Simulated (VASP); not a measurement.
Runs of VASP 6.6.1 on Zr. The structure is that of space group Im-3m (No. 229), or close to it. The cells are those of the table. 

| cell | k mesh | cutoff (eV) | gap on the mesh (eV) | pressure (GPa) |
| --- | --- | --- | --- | --- |
| a = 3.118, b = 3.084, c = 3.095 Å, angles 109.7, 110.1, 108.8°, 1 atom | 14 × 14 × 14 | 520 | none | -4.0 |
| a = 3.135 Å, angles 109.5°, 1 atom | 8 × 8 × 8 | 500 | none | (a) |
| a = 3.135 Å, angles 109.5°, 1 atom | 14 × 14 × 14 | 500 | none | (b) |
| a = 3.268, b = 3.251, c = 3.201 Å, angles 108.2, 109.5, 110.1°, 1 atom | 14 × 14 × 14 | 520 | none | -13.0 |
| a = 3.273 Å, angles 109.1, 109.1, 110.2°, 1 atom | 14 × 14 × 14 | 520 | none | -14.1 |
| a = 3.146, b = 3.116, c = 3.122 Å, angles 109.1, 109.9, 109.7°, 1 atom | 14 × 14 × 14 | 520 | none | -6.0 |
| a = 3.167, b = 3.167, c = 3.250 Å, angles 110.0, 110.0, 108.9°, 1 atom | 15 × 15 × 15 | 520 | none | -9.9 |

Alike in all rows: task single point; level PBEsol; potentials or basis VASP PAW PBE potentials, release 64 (Zr_sv); no spin polarisation; smearing gaussian 0.1 eV.

Task: Fill in the values left out.

Result: (a) -6.3; (b) -6.8.

Caveats: the PAW data sets were made with another functional, which shifts forces and pressure a little.

A k mesh can miss the band edges, and the runs leave out spin-orbit coupling on Zr.

A gap of «none» marks levels without a gap at the run's occupations.

Time and hardware: 7 timed runs behind this (PBEsol single point) took 3.1 s to 3.7 min of wall time each (median 45 s), on one MPI rank of Intel Xeon 6975P-C (Granite Rapids) or Intel Xeon Platinum 8488C (Sapphire Rapids). Launch command: `mpirun -np 1 vasp_std > vasp.out`. The hosts were shared with other jobs.
